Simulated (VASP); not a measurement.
# Si7Ge (R3m) in VASP: further runs

The runs below take Si7Ge through single point, with r2SCAN.

All numbers are computed with VASP 6.6.1; they aren't measurements. Logs are shortened: lines on timing, memory, paths and dates and some standing lists are left out, and cuts for length are marked.

## Step 1: The cell of the first run

Symmetry: R3m, No. 160, trigonal system. Conventional cell: a = 7.729 Å, b = 7.729 Å, c = 9.466 Å, α = 90.00°, β = 90.00°, γ = 120.00°. Within 3.1 Å of Si (site symmetry 3m) lie 1 Ge at 2.32 Å and 3 Si at 2.36 Å. Within 3.1 Å of Si (site symmetry m) lie 4 Si at 2.36 Å. Si (site symmetry m) has 3 Si at 2.36 Å and 1 Ge at 2.42 Å within 3.1 Å. Within 3.1 Å of Ge (site symmetry 3m) lie 4 Si at 2.32 to 2.42 Å.

## Step 2: Single point, r2SCAN (atom 8 (Ge) moved +0.075 Å towards its neighbour atom 1 (Si) at 2.391 Å)

The input, POSCAR:

```
Si7Ge
1.0
    5.4653950700      0.0000000000      0.0000000000
    0.0000000000      5.4653950700      0.0000000000
    0.0000000000      0.0000000000      5.4653950700
Si Ge
7 1
Direct
    0.2526152100      0.2526152100      0.2526152100
    0.0000000000      0.5000000000      0.5000000000
    0.5000000000      0.5000000000      0.0000000000
    0.5000000000      0.0000000000      0.5000000000
    0.7473847900      0.2526152100      0.7473847900
    0.7473847900      0.7473847900      0.2526152100
    0.2526152100      0.7473847900      0.7473847900
    0.0079228070      0.0079228070      0.0079228070
```

The input, INCAR.step1:

```
ALGO = Normal
EDIFF = 1E-4
ENCUT = 520
GGA = PE
ISMEAR = 0
LASPH = T
LCHARG = F
LREAL = F
LWAVE = T
NBANDS = 31
NELM = 60
PREC = Accurate
SIGMA = 0.05
```

The input, INCAR.step2:

```
ALGO = Normal
EDIFF = 1E-7
ENCUT = 520
ISIF = 2
ISMEAR = 0
ISTART = 1
LASPH = T
LCHARG = F
LMIXTAU = T
LREAL = F
LWAVE = F
METAGGA = R2SCAN
NBANDS = 31
NELM = 60
PREC = Accurate
SIGMA = 0.05
```

The input, KPOINTS:

```
k-points
0
Gamma
  6 6 6
```

Potentials or basis: VASP PAW PBE potentials, release 64 (Si, Ge_d).

Launch:

```sh
$ cat potpaw_PBE.64/Si/POTCAR potpaw_PBE.64/Ge_d/POTCAR > POTCAR
$ cp INCAR.step1 INCAR
$ mpirun -np 1 vasp_std > vasp.out
$ cp INCAR.step2 INCAR
$ mpirun -np 1 vasp_std > vasp.out
```

OUTCAR:

```text
EDIFF = 1E-7
   ENCUT = 520
   ISIF = 2
   ISMEAR = 0
   ISTART = 1
   LASPH = T
   LREAL = F
   METAGGA = R2SCAN
   NELM = 60
   PREC = Accurate

 ion  position               nearest neighbor table
   1  0.253  0.253  0.253-   8 2.32   3 2.36   4 2.36   2 2.36
   2  0.000  0.500  0.500-   1 2.36   5 2.36   6 2.36   7 2.36
   3  0.500  0.500  0.000-   1 2.36   5 2.36   6 2.36   7 2.36
   4  0.500  0.000  0.500-   1 2.36   5 2.36   6 2.36   7 2.36
   5  0.747  0.253  0.747-   2 2.36   3 2.36   4 2.36   8 2.42
   6  0.747  0.747  0.253-   2 2.36   3 2.36   4 2.36   8 2.42
   7  0.253  0.747  0.747-   2 2.36   3 2.36   4 2.36   8 2.42
   8  0.008  0.008  0.008-   1 2.32   5 2.42   6 2.42   7 2.42

  LATTYP: Found a simple cubic cell.
 ALAT       =     5.4653950700

  Lattice vectors:

 A1 = (   5.4653950700,   0.0000000000,   0.0000000000)
 A2 = (   0.0000000000,   5.4653950700,   0.0000000000)
 A3 = (   0.0000000000,   0.0000000000,   5.4653950700)

Analysis of symmetry for initial positions (statically):
=====================================================================
 Subroutine PRICEL returns:
 Original cell was already a primitive cell.

 Routine SETGRP: Setting up the symmetry group for a
 simple cubic supercell.

 Subroutine GETGRP returns: Found  6 space group operations
 (whereof  6 operations were pure point group operations)
 out of a pool of 48 trial point group operations.

The static configuration has the point symmetry C_3v.

Analysis of symmetry for dynamics (positions and initial velocities):
=====================================================================
 Subroutine PRICEL returns:
 Original cell was already a primitive cell.

 Routine SETGRP: Setting up the symmetry group for a
 simple cubic supercell.

 Subroutine GETGRP returns: Found  6 space group operations
 (whereof  6 operations were pure point group operations)
 out of a pool of 48 trial point group operations.

The dynamic configuration has the point symmetry C_3v.

 Subroutine INISYM returns: Found  6 space group operations
 (whereof  6 operations are pure point group operations),
 and found     1 'primitive' translations

----------------------------------------------------------------------------------------

                                     Primitive cell

  volume of cell :     163.2543

  direct lattice vectors                    reciprocal lattice vectors
     5.465395070  0.000000000  0.000000000     0.182969390  0.000000000  0.000000000
     0.000000000  5.465395070  0.000000000     0.000000000  0.182969390  0.000000000
     0.000000000  0.000000000  5.465395070     0.000000000  0.000000000  0.182969390

  length of vectors
     5.465395070  5.465395070  5.465395070     0.182969390  0.182969390  0.182969390

  position of ions in fractional coordinates (direct lattice)
     0.252615210  0.252615210  0.252615210
     0.000000000  0.500000000  0.500000000
     0.500000000  0.500000000  0.000000000
     0.500000000  0.000000000  0.500000000
     0.747384790  0.252615210  0.747384790
     0.747384790  0.747384790  0.252615210
     0.252615210  0.747384790  0.747384790
     0.007922807  0.007922807  0.007922807

  ion indices of the primitive-cell ions
   primitive index   ion index
                 1           1
                 2           2
                 3           3
                 4           4
                 5           5
                 6           6
                 7           7
                 8           8

----------------------------------------------------------------------------------------

 KPOINTS: k-points

Automatic generation of k-mesh.
 Grid dimensions read from file:
 generate k-points for:    6    6    6

 Generating k-lattice:

  Cartesian coordinates                     Fractional coordinates (reciprocal lattice)
     0.030494898  0.000000000  0.000000000     0.166666667  0.000000000  0.000000000
     0.000000000  0.030494898  0.000000000     0.000000000  0.166666667  0.000000000
     0.000000000  0.000000000  0.030494898     0.000000000  0.000000000  0.166666667

  Length of vectors
     0.030494898  0.030494898  0.030494898

  Shift w.r.t. Gamma in fractional coordinates (k-lattice)
     0.000000000  0.000000000  0.000000000

 Subroutine IBZKPT returns following result:
 ===========================================

 Found     32 irreducible k-points:

 Following reciprocal coordinates:
            Coordinates               Weight
  0.000000  0.000000  0.000000      1.000000
  0.166667  0.000000  0.000000      6.000000
  0.333333  0.000000  0.000000      6.000000
  0.500000  0.000000  0.000000      3.000000
  0.166667  0.166667  0.000000      6.000000
 -0.166667  0.166667  0.000000      6.000000
[... 16 lines left out ...]
 -0.166667  0.333333  0.333333      6.000000
  0.500000  0.333333  0.166667     12.000000
 [... further k-points ...]
   k-points           NKPTS =     32   k-points in BZ     NKDIM =     32   number of bands    NBANDS=     31
   number of dos      NEDOS =    301   number of ions     NIONS =      8
   total plane-waves  NPLWV =  74088
   dimension x,y,z NGX =    42 NGY =   42 NGZ =   42
   dimension x,y,z NGXF=    84 NGYF=   84 NGZF=   84
   ions per type =               7   1
   NGX,Y,Z   is equivalent  to a cutoff of  12.78, 12.78, 12.78 a.u.
   NGXF,Y,Z  is equivalent  to a cutoff of  25.55, 25.55, 25.55 a.u.
 SYSTEM =  unknown system
   PREC   = accura    normal or accurate (medium, high low for compatibility)
   ISTART =      1    job   : 0-new  1-cont  2-samecut
   ICHARG =      0    charge: 1-file 2-atom 10-const
   ISPIN  =      1    spin polarized calculation?
   LNONCOLLINEAR =      F non collinear calculations
   LSORBIT =      F    spin-orbit coupling
   LASPH  =      T    aspherical Exc in radial PAW
   ENCUT  =  520.0 eV  38.22 Ry    6.18 a.u.  10.16 10.16 10.16*2*pi/ulx,y,z
   NELM   =     60;   NELMIN=  2; NELMDL=  0     # of ELM steps
   EDIFF  = 0.1E-06   stopping-criterion for ELM
   LREAL  =      F    real-space projection
   EDIFFG = 0.1E-05   stopping-criterion for IOM
   NSW    =      0    number of steps for IOM
   IBRION =     -1    ionic relax: 0-MD 1-quasi-New 2-CG
   NFREE  =      0    steps in history (QN), initial steepest desc. (CG)
   ISIF   =      2    stress and relaxation
   ISYM   =      2    0-nonsym 1-usesym 2-fastsym
   POTIM  = 0.5000    time-step for ionic-motion
   TEBEG  =    0.0;   TEEND  =   0.0 temperature during run
   PSTRESS=    0.0 pullay stress
   NELECT =      42.0000    total number of electrons
   NUPDOWN=      -1.0000    fix difference up-down
   EMIN   =  10.00;   EMAX   =-10.00  energy-range for DOS
   EFERMI =   0.00;   METHOD = LEGACY
   ISMEAR =     0;   SIGMA  =   0.05  broadening in eV -4-tet -1-fermi 0-gaus
   EFERMI_NEDOS =   21; number of points for ismear=-14 and -15
   IALGO  =     38    algorithm
   IMIX   =      4    mixing-type and parameters
     AMIX     =   0.40;   BMIX     =  1.00
     AMIX_MAG =   1.60;   BMIX_MAG =  1.00
  volume/ion in A,a.u.               =      20.41       137.71
  Fermi-wavevector in a.u.,A,eV,Ry     =   1.041205  1.967593 14.750191  1.084108
  Thomas-Fermi vector in A             =   2.175816
   LORBIT       =      0    0 simple, 1 ext, 2 COOP (PROOUT), +10 PAW based schemes
   METAGGA = R2SCAN    functional components
   LHFCALC =     F    Hartree Fock is set to
   AEXX    =    0.0000 exact exchange contribution
   IVDW    =     0    specifies the selected vdW correction
   LEPSILON=     F    determine dielectric tensor
   LRPA    =     F    only Hartree local field effects (RPA)
 non-spin polarized calculation
 Gauss-broadening in eV      SIGMA  =   0.05
  energy-cutoff  :      520.00
  volume of cell :      163.25
 maximum number of plane-waves:      4436
 NGX is ok and might be reduce to    42

 number of electron      41.9999984 magnetization

 Free energy of the ion-electron system (eV)
  ---------------------------------------------------
  ext. energy  EPLUGINS =         0.00000000
  ---------------------------------------------------
  free energy    TOTEN  =       -75.22165472 eV

  energy without entropy =      -75.22165472  energy(sigma->0) =      -75.22165472

 E-fermi :   5.8890     XC(G=0):  -9.9796

 val. band max:        5.6217607637   @ k =   0.0000   0.0000   0.0000
 cond. band min:       6.1590660012   @ k =   0.0000   0.0000   0.0000
 fundamental gap:      0.5373052375
 Fermi energy:         5.8889949073

 k-point     1 :       0.0000    0.0000    0.0000
  band No.  band energies     occupation
      1     -19.2305      2.00000
      2     -19.2234      2.00000
      3     -19.2234      2.00000
      4     -19.1949      2.00000
      5     -19.1949      2.00000
      6      -7.0450      2.00000
[... 23 lines left out ...]
     30       8.4296      0.00000
     31       9.0535      0.00000

 k-point     2 :       0.1667    0.0000    0.0000
  band No.  band energies     occupation
      1     -19.2305      2.00000
      2     -19.2234      2.00000
      3     -19.2234      2.00000
      4     -19.1949      2.00000
      5     -19.1949      2.00000
      6      -6.9196      2.00000
[... 23 lines left out ...]
     30       8.9905      0.00000
     31       9.7324      0.00000

 k-point     3 :       0.3333    0.0000    0.0000
  band No.  band energies     occupation
      1     -19.2305      2.00000
      2     -19.2234      2.00000
      3     -19.2234      2.00000
      4     -19.1949      2.00000
      5     -19.1948      2.00000
      6      -6.5467      2.00000
[... 703 lines left out ...]
     30      10.7487      0.00000
     31      10.7722      0.00000

 k-point    24 :       0.5000    0.3333    0.1667
  band No.  band energies     occupation
      1     -19.2306      2.00000
      2     -19.2235      2.00000
      3     -19.2234      2.00000
      4     -19.1948      2.00000
      5     -19.1947      2.00000
      6      -5.4937      2.00000
[... 23 lines left out ...]
     30      10.5026      0.00000
     31      10.5966      0.00000

 [... further k-points ...]

------------------------ aborting loop because EDIFF is reached ----------------------------------------

  FORCE on cell =-STRESS in cart. coord.  units (eV):
  Direction    XX          YY          ZZ          XY          YZ          ZX
  --------------------------------------------------------------------------------------
  -------------------------------------------------------------------------------------
  Total        0.0325752      0.0325752      0.0325752      0.4645045      0.4645045      0.4645045
  in kB        0.3196930      0.3196930      0.3196930      4.5586456      4.5586456      4.5586456
  external PRESSURE =       0.3196930 kB  Pullay stress =       0.0000000 kB

 VOLUME and BASIS-vectors are now :
 -----------------------------------------------------------------------------
  energy-cutoff  :      520.00
  volume of cell :      163.25
      direct lattice vectors                 reciprocal lattice vectors
     5.465395070  0.000000000  0.000000000     0.182969390  0.000000000  0.000000000
     0.000000000  5.465395070  0.000000000     0.000000000  0.182969390  0.000000000
     0.000000000  0.000000000  5.465395070     0.000000000  0.000000000  0.182969390

 POSITION                                       TOTAL-FORCE (eV/Angst)
 -----------------------------------------------------------------------------------
      1.38064      1.38064      1.38064         0.393560      0.393560      0.393560
      0.00000      2.73270      2.73270        -0.072800      0.041839      0.041839
      2.73270      2.73270      0.00000         0.041839      0.041839     -0.072800
      2.73270      0.00000      2.73270         0.041839     -0.072800      0.041839
      4.08475      1.38064      4.08475         0.148825     -0.064270      0.148825
      4.08475      4.08475      1.38064         0.148825      0.148825     -0.064270
      1.38064      4.08475      4.08475        -0.064270      0.148825      0.148825
      0.04330      0.04330      0.04330        -0.637820     -0.637820     -0.637820
 -----------------------------------------------------------------------------------
    total drift:                               -0.004918     -0.004918     -0.004935

  FREE ENERGIE OF THE ION-ELECTRON SYSTEM (eV)
  ---------------------------------------------------
  free  energy   TOTEN  =       -75.2216547244 eV

  energy  without entropy=      -75.2216547244  energy(sigma->0) =      -75.22165472
```

Wall time 10 min (1 thread of Oxide Virtual Turin-like, shared host); peak memory 0.33 GiB.

What came out:

- Free energy: -75.2217 eV
- Pressure: 0.0 GPa
- Largest force: 1.105 eV/Å
- Band gap on the k mesh: 0.54 eV

Forces on the atoms (eV/Å):
```
Si   0.394  0.394  0.394
Si  -0.073  0.042  0.042
Si   0.042  0.042 -0.073
Si   0.042 -0.073  0.042
Si   0.149 -0.064  0.149
Si   0.149  0.149 -0.064
Si  -0.064  0.149  0.149
Ge  -0.638 -0.638 -0.638
```

Stress tensor (GPa, compression positive):
```
0.03 0.46 0.46
0.46 0.03 0.46
0.46 0.46 0.03
```

Levels at points of the mesh, in eV from the valence-band top:
```
           k point  band 18  band 19  band 20  band 21  band 22  band 23  band 24  band 25
(0.00, 0.00, 0.00)    -3.02    -0.15     0.00     0.00     0.54     0.89     0.89     1.02
(0.50, 0.00, 0.00)    -2.14    -2.11    -2.03    -1.92     1.18     1.36     3.35     3.40
(0.50, 0.50, 0.00)    -1.61    -1.50    -1.47    -1.31     2.54     2.56     2.62     2.84
(0.50, 0.50, 0.50)    -1.39    -1.39    -1.11    -1.11     1.29     1.76     1.76     1.78
```

Caveat: the cell differs from its parent crystal (atom 8 (Ge) moved +0.075 Å towards its neighbour atom 1 (Si) at 2.391 Å); the PAW data sets were made with another functional, which shifts forces and pressure a little. A k mesh can miss the band edges.

(Continued in part 2 of 2.)
